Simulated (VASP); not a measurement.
Set up this calculation in VASP 6.6.1, as the native input.

| Quantity | Value |
| --- | --- |
| Task | single point |
| Functional | PBEsol |
| Potentials or basis | VASP PAW PBE potentials, release 64 (Al, Ru_pv) |
| Cutoff | 520 eV |
| k mesh | 12 × 8 × 1 |
| Occupations | gaussian, width 0.1 eV |
| Spin | no spin polarisation |
| Dipole correction | yes |
| Further INCAR settings | ALGO = Normal; EDIFF = 1e-07; NBANDS = 52; ISYM = 0 |

The structure of Al2Ru lies in POSCAR:

```
Al2Ru
1.0
    3.1213577632      0.0000000000      0.0000000000
   -1.5606788816      4.4914239899      0.0000000000
    0.0000000000      0.0000000000     25.7762462254
Al Ru
8 4
Direct
    0.4257238914      0.8504719755      0.2934427299
    0.8153079271      0.6300543644      0.3674603170
    0.5407307258      0.0810508041      0.4031944297
    0.9416130187      0.8832836703      0.4816443115
    0.6620977182      0.3241380324      0.5183556707
    0.0629802615      0.1263710071      0.5968055866
    0.7884029176      0.5773673608      0.6325397019
    0.1779869665      0.3569496843      0.7065572401
    0.1164221317      0.2319124232      0.3310085306
    0.2411200481      0.4821640498      0.4437814368
    0.3625908055      0.7252578033      0.5562185415
    0.4872888712      0.9755093912      0.6689915037
```

These files were run (other wordings do the same):

INCAR

```
ALGO = Normal ; DIPOL = 0.5 0.5 0.500
EDIFF = 1E-7 ; ENCUT = 520
GGA = PS ; IDIPOL = 3
ISIF = 2 ; ISMEAR = 0
ISYM = 0 ; LASPH = True
LCHARG = False ; LDIPOL = True
LREAL = False ; LWAVE = False
NBANDS = 52 ; NELM = 60
PREC = Accurate ; SIGMA = 0.1
```

KPOINTS

```
k-points
0
Gamma
  12 8 1
```

Potentials or basis: VASP PAW PBE potentials, release 64 (Al, Ru_pv).

The run is started by

```console
$ cat potpaw_PBE.64/Al/POTCAR potpaw_PBE.64/Ru_pv/POTCAR > POTCAR
$ mpirun -np 1 vasp_std > vasp.out
```

Results of the run:

* Largest force: 0.013 eV/Å
* Band gap on the k mesh: zero (bands 40 and 41 overlap by 0.84 eV)

Caveat: the PAW data sets were made with another functional, which shifts forces and pressure a little.

It took 31 min on 1 thread of Intel Xeon 8259CL, with other jobs on the host, peak memory 0.86 GiB.
